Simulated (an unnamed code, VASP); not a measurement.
Ru in VASP and in the unnamed code

File INCAR:

```
SYSTEM = Ru
  PREC = Accurate
  ENCUT = 520
  EDIFF = 1E-7
  ISMEAR = -1
  SIGMA = 0.1
  LREAL = .FALSE.
  LASPH = .TRUE.
  NELM = 100
  ALGO = Normal
  ISIF = 2
  LWAVE = .FALSE.
  LCHARG = .FALSE.
  GGA = CA
  NBANDS = 21
```

The input KPOINTS:

```
Automatic mesh
0
G
  11 11 11
  0 0 0
```

The input POSCAR:

```
Ru
1.0
    0.0000000000      2.7133278852      2.7133278852
    2.7133278852      0.0000000000      2.7133278852
    2.7133278852      2.7133278852      0.0000000000
Ru
2
Direct
    0.1250000000      0.1250000000      0.1250000000
    0.8750000000      0.8750000000      0.8750000000
```

Input for the unnamed code:

```yaml
crystal:
  lattice:
    - [0.0, 2.7133278852, 2.7133278852]
    - [2.7133278852, 0.0, 2.7133278852]
    - [2.7133278852, 2.7133278852, 0.0]
  atoms:
    - { symbol: Ru, position: [0.125, 0.125, 0.125] }
    - { symbol: Ru, position: [0.875, 0.875, 0.875] }
hamiltonian:
  xc: lda
  pseudopotentials:
    kind: paw
    paw:
      Ru: "pseudopotentials/Ru.paw"
basis:
  ecutwfc: 420
  fft_grid_basis: typed
kpoints:
  mp_grid: { grid: [11, 11, 11], shift: [0, 0, 0] }
magnetization:
  spin_polarized: false
scf:
  occupations: { method: fermi_dirac, width: 0.1 }
  lower_state_search: "off"
output:
  stress: true
```

Alike in both runs: task single point; functional LDA; k mesh 11 × 11 × 11; occupations fermi-dirac, width 0.1 eV; no spin polarisation.

|  | VASP | unnamed code |
| --- | --- | --- |
| version | VASP 6.6.1 | unnamed code |
| potentials or method | VASP PAW LDA potentials, release 64 (Ru_pv), cutoff 520 eV | plane waves (420 eV) with PAW, scalar-relativistic |
| valence electrons in the cell | 28 | 32 |

The unnamed code gave:

```
pressure (GPa) : -6.9
```

Which values does VASP return?

Pressure (GPa): -6.2.

LDA's correlation is that of Perdew and Zunger in VASP and of Perdew and Wang (1992) in the unnamed code. VASP's potentials hold 28 valence electrons a cell and the unnamed code's 32, so a difference there can come from the potentials and not from the codes.
